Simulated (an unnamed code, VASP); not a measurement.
## One calculation of Cl, two programs

```
Cl
1.0
     0.00000    3.18099    3.18099
     3.18099    0.00000    3.18099
     3.18099    3.18099    0.00000
Cl
2
Direct
  0.00000 0.00000 0.00000
  0.25000 0.25000 0.25000
```

Change from the starting cell: volume scaled by 0.95, crystal datasets.

Alike in both runs: task electric field gradients; functional PBE; k mesh 14 × 14 × 14; occupations fermi-dirac, width 0.08 eV; no spin polarisation.

|  | VASP | unnamed code |
| --- | --- | --- |
| version | VASP 6.6.1 | unnamed code |
| potentials or method | VASP PAW PBE potentials, release 64 (Cl), cutoff 520 eV | all-electron PAW with datasets made for the crystal, scalar-relativistic |

|  | VASP | unnamed code | unnamed code less VASP |
| --- | --- | --- | --- |
| pressure (GPa) | 1.0 | 1.0 | +0.07 |

The unnamed code ran all-electron here, and VASP with PAW potentials.

Time and hardware:

|  | VASP | unnamed code |
| --- | --- | --- |
| wall time | not given | 7.8 s |
| run on | 1 core | 1 thread |
| processor | Intel Xeon Platinum 8259CL (Skylake/Cascade Lake) | Intel Xeon Platinum 8259CL (Skylake/Cascade Lake) |
| launch command | `mpirun -np 1 vasp_std > vasp.out` | `dft run input.yaml --threads 1 --pin off --max-ram 2048MiB --backend cpu --events-out ev --progress --plain --runs-dir out` |

Each time is that of a single run on a host shared with other jobs, which can slow it. A time includes anything else that the run computed. The unnamed code was a development build.
